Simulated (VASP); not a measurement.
# PbSe2 (fluorite type) (Fm-3m) in VASP: notebook, part 2 of 2

VASP 6.6.1. Earlier steps stand in the parts before.

**3. Relaxation of cell and atoms, PBE**

This run uses another cell than the first one, of 23.84 Å³/atom.

INCAR

```
SYSTEM = PbSe2
  PREC = Accurate
  ENCUT = 500
  EDIFF = 1E-7
  ISMEAR = -1
  SIGMA = 0.03
  LREAL = .False.
  LASPH = .True.
  NELM = 120
  ALGO = Normal
  ISIF = 3
  LWAVE = .False.
  LCHARG = .False.
  GGA = PE
  IBRION = 2
  NSW = 100
  EDIFFG = -0.005
  GGA_COMPAT = .False.
  NELMIN = 4
```

KPOINTS

```
regular mesh
0
Gamma
  9 9 9
  0 0 0
```

POSCAR

```
PbSe2
1.0
    0.0000000000      3.2943965841      3.2943965841
    3.2943965841      0.0000000000      3.2943965841
    3.2943965841      3.2943965841      0.0000000000
Pb Se
1 2
Direct
    0.0000000000      0.0000000000      0.0000000000
    0.2500000000      0.2500000000      0.2500000000
    0.7500000000      0.7500000000      0.7500000000
```

Potentials or basis: VASP PAW PBE potentials, release 64 (Pb_d, Se).

Run with:

```
$ cat potpaw_PBE.64/Pb_d/POTCAR potpaw_PBE.64/Se/POTCAR > POTCAR
$ mpirun -np 1 vasp_std > vasp.out
```

OUTCAR:

```text
SYSTEM = PbSe2
   PREC = Accurate
   ENCUT = 500
   EDIFF = 1E-7
   ISMEAR = -1
   LREAL = .False.
   LASPH = .True.
   NELM = 120
   ISIF = 3
   GGA = PE
   IBRION = 2
   NSW = 100
   EDIFFG = -0.005
   NELMIN = 4

 ion  position               nearest neighbor table
   1  0.000  0.000  0.000-   3 2.85   3 2.85   3 2.85   2 2.85   3 2.85   2 2.85   2 2.85   2 2.85

   2  0.250  0.250  0.250-   1 2.85   1 2.85   1 2.85   1 2.85
   3  0.750  0.750  0.750-   1 2.85   1 2.85   1 2.85   1 2.85

  LATTYP: Found a face centered cubic cell.
 ALAT       =     6.5887931682

  Lattice vectors:

 A1 = (   0.0000000000,   3.2943965841,   3.2943965841)
 A2 = (   3.2943965841,   0.0000000000,   3.2943965841)
 A3 = (   3.2943965841,   3.2943965841,   0.0000000000)

Analysis of symmetry for initial positions (statically):
=====================================================================
 Subroutine PRICEL returns:
 Original cell was already a primitive cell.

 Routine SETGRP: Setting up the symmetry group for a
 face centered cubic supercell.

 Subroutine GETGRP returns: Found 48 space group operations
 (whereof 48 operations were pure point group operations)
 out of a pool of 48 trial point group operations.

The static configuration has the point symmetry O_h .

Analysis of symmetry for dynamics (positions and initial velocities):
=====================================================================
 Subroutine PRICEL returns:
 Original cell was already a primitive cell.

 Routine SETGRP: Setting up the symmetry group for a
 face centered cubic supercell.

 Subroutine GETGRP returns: Found 48 space group operations
 (whereof 48 operations were pure point group operations)
 out of a pool of 48 trial point group operations.

The dynamic configuration has the point symmetry O_h .

 Subroutine INISYM returns: Found 48 space group operations
 (whereof 48 operations are pure point group operations),
 and found     1 'primitive' translations

----------------------------------------------------------------------------------------

[... 98 lines left out ...]
   IBRION =      2    ionic relax: 0-MD 1-quasi-New 2-CG
   NFREE  =      1    steps in history (QN), initial steepest desc. (CG)
   ISIF   =      3    stress and relaxation
   ISYM   =      2    0-nonsym 1-usesym 2-fastsym
   POTIM  = 0.5000    time-step for ionic-motion
   TEBEG  =    0.0;   TEEND  =   0.0 temperature during run
   PSTRESS=    0.0 pullay stress
   NELECT =      26.0000    total number of electrons
   NUPDOWN=      -1.0000    fix difference up-down
   EMIN   =  10.00;   EMAX   =-10.00  energy-range for DOS
   EFERMI =   0.00;   METHOD = LEGACY
   ISMEAR =    -1;   SIGMA  =   0.03  broadening in eV -4-tet -1-fermi 0-gaus
   EFERMI_NEDOS =   21; number of points for ismear=-14 and -15
   IALGO  =     38    algorithm
   IMIX   =      4    mixing-type and parameters
     AMIX     =   0.40;   BMIX     =  1.00
     AMIX_MAG =   1.60;   BMIX_MAG =  1.00
  volume/ion in A,a.u.               =      23.84       160.85
  Fermi-wavevector in a.u.,A,eV,Ry     =   1.168459  2.208067 18.575979  1.365296
  Thomas-Fermi vector in A             =   2.304945
   LORBIT       =      0    0 simple, 1 ext, 2 COOP (PROOUT), +10 PAW based schemes
   GGA     = PE    functional components
   LHFCALC =     F    Hartree Fock is set to
   AEXX    =    0.0000 exact exchange contribution
   IVDW    =     0    specifies the selected vdW correction
   LEPSILON=     F    determine dielectric tensor
   LRPA    =     F    only Hartree local field effects (RPA)
 conjugate gradient relaxation of ions
 non-spin polarized calculation
  energy-cutoff  :      500.00
  volume of cell :       71.51
 maximum number of plane-waves:      1837
 NGX is ok and might be reduce to    36
   NGX = 17   NGY = 17   NGZ = 17

--------------------------------------- Ionic step        1  -------------------------------------------

 number of electron      25.9999997 magnetization

 Free energy of the ion-electron system (eV)
  ---------------------------------------------------
  ext. energy  EPLUGINS =         0.00000000
  ---------------------------------------------------
  free energy    TOTEN  =        -9.50077696 eV

  energy without entropy =       -9.49414336  energy(sigma->0) =       -9.49746016

 E-fermi :   5.6716     XC(G=0): -10.0726

 val. band max:        5.6328384704   @ k =  -0.4444   0.4444   0.0000
 cond. band min:       5.6983427891   @ k =   0.3333   0.3333   0.0000
 fundamental gap:      0.0655043187
 Fermi energy:         5.6716462168

 k-point     1 :       0.0000    0.0000    0.0000
  band No.  band energies     occupation
      1     -10.9410      2.00000
      2     -10.9410      2.00000
      3     -10.9410      2.00000
      4     -10.8325      2.00000
      5     -10.8325      2.00000
      6      -9.2909      2.00000
[... 581 lines left out ...]
--------------------------------------- Ionic step        4  -------------------------------------------

 number of electron      26.0000009 magnetization

 Free energy of the ion-electron system (eV)
  ---------------------------------------------------
  ext. energy  EPLUGINS =         0.00000000
  ---------------------------------------------------
  free energy    TOTEN  =       -10.25370173 eV

  energy without entropy =      -10.24184752  energy(sigma->0) =      -10.24777462

 E-fermi :   3.0758     XC(G=0):  -8.9795

 val. band max:        3.0615919019   @ k =  -0.4444   0.2222   0.0000
 cond. band min:       3.1069867338   @ k =  -0.4444   0.3333   0.1111
 fundamental gap:      0.0453948319
 Fermi energy:         3.0758476831

 k-point     1 :       0.0000    0.0000    0.0000
  band No.  band energies     occupation
      1     -13.1621      2.00000
      2     -13.1621      2.00000
      3     -13.1621      2.00000
      4     -13.1268      2.00000
      5     -13.1268      2.00000
      6     -10.1644      2.00000
[... 501 lines left out ...]
  FREE ENERGIE OF THE ION-ELECTRON SYSTEM (eV)
  ---------------------------------------------------
  free  energy   TOTEN  =       -10.2537017262 eV

  energy  without entropy=      -10.2418475152  energy(sigma->0) =      -10.24777462

 reached required accuracy - stopping structural energy minimisation
```

OSZICAR:

```text
N       E                     dE             d eps       ncg     rms          rms(c)
DAV:   1     0.218769589952E+03    0.21877E+03   -0.12046E+04  1190   0.150E+03
DAV:   2     0.101975421207E+02   -0.20857E+03   -0.20497E+03  1267   0.366E+02
DAV:   3    -0.908913919865E+01   -0.19287E+02   -0.18900E+02  1601   0.114E+02
[... 45 lines left out ...]
DAV:   5    -0.102537004926E+02    0.34766E-05   -0.19256E-05  1440   0.561E-02    0.351E-03
DAV:   6    -0.102537011813E+02   -0.68867E-06   -0.19997E-06  1477   0.222E-02    0.115E-03
DAV:   7    -0.102537019306E+02   -0.74925E-06   -0.19642E-07  1070   0.281E-03    0.381E-04
DAV:   8    -0.102537017860E+02    0.14459E-06   -0.68869E-09   627   0.832E-04    0.189E-04
DAV:   9    -0.102537017262E+02    0.59718E-07   -0.81353E-09   675   0.603E-04
   4 F= -.10253702E+02 E0= -.10247775E+02  d E =-.752925E+00
```

CONTCAR:

```text
PbSe2
   1.00000000000000
     0.0000000000000000    3.5635130504743504    3.5635130504743504
     3.5635130504743504    0.0000000000000000    3.5635130504743504
     3.5635130504743504    3.5635130504743504    0.0000000000000000
  Pb              Se
     1     2
Direct
     1.0000000000000000    0.0000000000000000    1.0000000000000000
     0.2500000000000000    0.2500000000000000    0.2500000000000000
     0.7500000000000000    0.7500000000000000    0.7500000000000000

  0.00000000E+00  0.00000000E+00  0.00000000E+00
  0.00000000E+00  0.00000000E+00  0.00000000E+00
  0.00000000E+00  0.00000000E+00  0.00000000E+00
```

It took 3.7 min on 1 thread of Intel Xeon 8259CL, shared host; peak memory 0.24 GiB.

What came out:

- Free energy: -10.2537 eV
- Relaxed volume: 30.17 Å³/atom
- Relaxed cell: a = 5.040 Å, b = 5.040 Å, c = 5.040 Å, α = 60.00°, β = 60.00°, γ = 60.00°
- Space group after relaxing (to 0.1 Å): Fm-3m (No. 225)
- Energy gained by relaxing: 251.0 meV/atom
- Ionic steps: 4
- Pressure after relaxing: 0.0 GPa

Step by step:
```csv
step,energy change (eV),largest force (eV/Å),pressure (GPa),volume (Å³)
1,0.0000,0.0000,15.97,71.51
2,-0.6696,0.0000,-2.86,99.02
3,-0.7527,0.0000,0.17,90.05
4,-0.7529,0.0000,-0.02,90.50
```

Final structure:
```yaml
crystal:
  lattice:
    - [0.00000, 3.56351, 3.56351]
    - [3.56351, 0.00000, 3.56351]
    - [3.56351, 3.56351, 0.00000]
  atoms:
    - { symbol: Pb, position: [0.00000, 0.00000, 0.00000] }
    - { symbol: Se, position: [0.25000, 0.25000, 0.25000] }
    - { symbol: Se, position: [0.75000, 0.75000, 0.75000] }
```

Caveat: this odd mesh misses L, so gap, dielectric constants and Born charges aren't listed; the volume moved by over 15 % at a fixed basis, so the end points are rough; spin-orbit coupling is left out, which moves the levels of the heavy elements.
